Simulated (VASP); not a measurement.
Runs of VASP 6.6.1 on Cl. The structure is that of space group Cmce (No. 64), or close to it. The cells are those of the table. 

```tsv
cell	gap on the mesh (eV)	pressure (GPa)	largest force (eV/Å)
a = 3.918, b = 3.918, c = 8.318 Å, angles 90.0, 90.0, 71.2°, 4 atoms	(b)	-0.7	0.57
a = 3.815, b = 3.815, c = 8.099 Å, angles 90.0, 90.0, 71.2°, 4 atoms	2.70	1.5	0.34
a = 4.016, b = 4.016, c = 8.526 Å, angles 90.0, 90.0, 71.2°, 4 atoms	2.14	(a)	1.22
a = 3.706, b = 3.706, c = 7.868 Å, angles 90.0, 90.0, 71.2°, 4 atoms	3.02	4.9	1.52
a = 3.761, b = 3.761, c = 7.985 Å, angles 90.0, 90.0, 71.2°, 4 atoms	(c)	3.0	0.88
```

Alike in all rows: task single point; level PBE; potentials or basis VASP PAW PBE potentials, release 64 (Cl); no spin polarisation; k mesh 6 × 6 × 3; cutoff (eV) 500; smearing gaussian 0.01 eV.

Task: Fill in the values left out.

Result: (a) -2.2; (b) 2.39; (c) 2.86.

Caveats: this functional lacks dispersion, which holds the molecules together, so the pressure and a relaxed volume are unreliable; forces of over 1 eV/Å act on the atoms, so gaps and moduli don't describe the material at rest (at least some runs); the stress differs along the axes, from -5 to 1 GPa (at least some runs); the stress differs along the axes, from 2 to 8 GPa (at least some runs); the cell stands under pressure (at least some runs).

A k mesh can miss the band edges.

Timing: 5 timed runs behind this (PBE single point; inputs of 4 atoms) took 30 to 78 s of wall time each (median 61 s), on one MPI rank of various AMD EPYC and Intel Xeon processors. Launch command: `mpirun -np 1 vasp_std > vasp.out`. The hosts were shared with other jobs, which can slow a run.
